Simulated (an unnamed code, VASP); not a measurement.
Two plane-wave programs on Sr

```
CELL_PARAMETERS angstrom
4.31000 0.00000 0.00000
-2.15500 3.73257 0.00000
0.00000 0.00000 6.83850
ATOMIC_POSITIONS crystal
Sr 0.33333 0.66667 0.25000
Sr 0.66667 0.33333 0.75000
```

Change from the starting cell: strain +0.000 along x and y, -0.030 along z, atoms carried along.

Alike in both runs: task single point; functional r2SCAN; k mesh 12 × 12 × 8; occupations gaussian, width 0.15 eV; no spin polarisation.

|  | VASP | unnamed code |
| --- | --- | --- |
| version | VASP 6.6.1 | unnamed code |
| potentials or method | VASP PAW PBE potentials, release 64 (Sr_sv) | scalar-relativistic, plane waves, PAW |
| plane-wave cutoff (eV) | 520 | 500 |
| valence electrons in the cell | 20 | 20 |

```tsv
	VASP	unnamed code	unnamed code less VASP
gap on the k mesh at the Fermi level (eV)	none	none	-
pressure (GPa)	0.5	0.5	-0.02
traceless stress, the component that is largest in VASP (GPa)	0.57	0.57	-0.001
```

VASP's potentials were made for PBE, not for r2SCAN. A gap of «none» marks a metal or a gap that the smearing closes.

Run times:

- unnamed code: 18 s of wall time on 1 thread of an Arm Neoverse V2, started by `dft run input.yaml --threads 1 --pin off --max-ram 2560MiB --backend cpu --events-out ev --progress --plain --runs-dir out`.

Each run was timed once on a host shared with other jobs, which can slow it. A time includes anything else that the run computed. The unnamed code was a development build. These times show the scale of the cost.
